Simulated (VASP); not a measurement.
Runs of VASP 6.6.1 on HfMo. The structure is that of space group Cmmm (No. 65), or close to it. The cells are those of the table. 

```tsv
cell	gap on the mesh (eV)	pressure (GPa)
a = 2.964, b = 2.964, c = 4.417 Å, angles 90.0, 90.0, 111.9°, 2 atoms	none	(a)
a = 2.944, b = 2.944, c = 4.387 Å, angles 90.0, 90.0, 111.9°, 2 atoms	none	(b)
a = 2.984, b = 2.984, c = 4.447 Å, angles 90.0, 90.0, 111.9°, 2 atoms	none	-0.2
a = 3.024, b = 3.024, c = 4.506 Å, angles 90.0, 90.0, 111.9°, 2 atoms	none	-5.9
a = 3.004, b = 3.004, c = 4.476 Å, angles 90.0, 90.0, 111.9°, 2 atoms	none	-3.2
```

Alike in all rows: task single point; level PBE; potentials or basis VASP PAW PBE potentials, release 64 (Hf_pv, Mo_sv); no spin polarisation; k mesh 10 × 10 × 6; cutoff (eV) 520; smearing fermi-dirac 0.05 eV.

Q: Fill in the values left out.

A: (a) 3.2; (b) 6.8.

Caveats: spin-orbit coupling is left out, which moves the levels of the heavy elements; the cell stands under pressure (at least some runs); the cell stands under tension (at least some runs).

A k mesh can miss the band edges, and the runs leave out spin-orbit coupling on Hf, Mo.

A gap of «none» marks levels without a gap at the run's occupations.

Time and hardware: 5 timed runs behind this (PBE single point; inputs of 2 atoms) took 52 to 63 s of wall time each (median 56 s), on one MPI rank of Intel Xeon 8481C. Launch command: `mpirun -np 1 vasp_std > vasp.out`. The hosts were shared with other jobs, which can slow a run.
